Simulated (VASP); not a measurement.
A run of VASP 6.6.1 is set up as follows.

File INCAR:

```
PREC = Accurate ; ENCUT = 500
EDIFF = 1E-7 ; ISMEAR = -1
SIGMA = 0.05 ; LREAL = False
LASPH = True ; NELM = 120
ALGO = Normal ; ISIF = 3
LWAVE = False ; LCHARG = False
GGA = PS ; IBRION = 2
NSW = 80 ; EDIFFG = -0.03
GGA_COMPAT = False ; NELMIN = 4
```

KPOINTS

```
regular mesh
0
Gamma
  8 8 8
```

File POSCAR:

```
P
1.0
    1.7257251800      0.9963479000      3.1296800100
   -1.7257251800      0.9963479000      3.1296800100
    0.0000000000     -1.9926957900      3.1296800100
P
2
Direct
    0.2270802500      0.2270802500      0.2270802500
    0.7729197500      0.7729197500      0.7729197500
```

Potentials or basis: VASP PAW PBE potentials, release 64 (P).

Command:

```console
$ cat potpaw_PBE.64/P/POTCAR > POTCAR
$ mpirun -np 1 vasp_std > vasp.out
```

Predict the band gap on the k mesh.

zero (bands 5 and 6 overlap by 1.01 eV).

Predict the relaxed cell.

a = 3.575 Å, b = 3.575 Å, c = 3.575 Å, α = 57.26°, β = 57.26°, γ = 57.26°.

The path:
```tsv
step	energy change (eV)	largest force (eV/Å)	pressure (GPa)	volume (Å³)
1	0.0000	0.2084	-1.57	32.29
2	-0.0098	0.2314	-0.54	31.55
3	-0.0158	0.2733	2.02	30.24
4	-0.0162	0.2652	1.28	30.54
5	-0.0219	0.1034	0.48	30.46
6	-0.0237	0.0024	-0.05	30.39
7	-0.0238	0.0354	-0.19	30.37
8	-0.0238	0.0294	-0.16	30.37
9	-0.0242	0.0213	-0.04	30.31
10	-0.0246	0.0045	0.25	30.18
11	-0.0246	0.0027	0.28	30.16
12	-0.0247	0.0176	-0.11	30.26
```

Caveat: the PAW data sets were made with another functional, which shifts forces and pressure a little.

The PBEsol cell relaxation behind this (2 atoms in its input) took 3.2 min of wall time on one MPI rank of Intel Xeon 8481C. The host was shared, so the time is rough.
